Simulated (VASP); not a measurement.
Set up this calculation in VASP 6.6.1, as the native input.

```yaml
Task: single point
Functional: BLYP
Potentials_or_basis: VASP PAW PBE potentials, release 64 (Sn_d, S)
Cutoff: 500 eV
k_mesh: 3 × 7 × 6
Occupations: fermi-dirac, width 0.05 eV
Spin: no spin polarisation
Dipole_correction: no
Further_INCAR_settings: ALGO = Normal; EDIFF = 1e-06; NBANDS = 50
```

The structure of SnS lies in POSCAR:

```
SnS
1.0
   11.2000000000      0.0000000000      0.0000000000
    0.0000000000      3.9870000000      0.0000000000
    0.0000000000      0.0000000000      4.3340000000
Sn S
4 4
Direct
    0.8806000000      0.7500000000      0.8802000000
    0.6194000000      0.2500000000      0.3802000000
    0.3806000000      0.7500000000      0.6198000000
    0.1194000000      0.2500000000      0.1198000000
    0.1492000000      0.7500000000      0.5207000000
    0.3508000000      0.2500000000      0.0207000000
    0.6492000000      0.7500000000      0.9793000000
    0.8508000000      0.2500000000      0.4793000000
```

One way to write it, as run:

INCAR

```
PREC = Accurate
ENCUT = 500
EDIFF = 1E-6
ISMEAR = -1
SIGMA = 0.05
LREAL = False
LASPH = True
NELM = 120
ALGO = Normal
ISIF = 2
LWAVE = False
LCHARG = True
GGA = B5
ALDAX = 1.0
AGGAX = 1.0
AGGAC = 1.0
ALDAC = 0.0
LELF = True
LVHAR = True
NBANDS = 50
GGA_COMPAT = False
```

KPOINTS

```
regular mesh
0
Gamma
  3 7 6
```

Potentials or basis: VASP PAW PBE potentials, release 64 (Sn_d, S).

Launch:

```bash
$ cat potpaw_PBE.64/Sn_d/POTCAR potpaw_PBE.64/S/POTCAR > POTCAR
$ mpirun -np 1 vasp_std > vasp.out
```

Results of the run:

```yaml
Pressure: 6.7 GPa
Largest_force: 0.204 eV/Å
Band_gap_on_the_k_mesh: 1.10 eV (least direct gap 1.20 eV)
```

Caveat: the cell stands under pressure; the PAW data sets were made with another functional, which shifts forces and pressure a little; spin-orbit coupling is left out, which moves the levels of the heavy elements.

Run time: 6.8 min on 1 thread of Oxide Virtual Turin-like Processor, with other jobs on the host, peak memory 0.35 GiB.
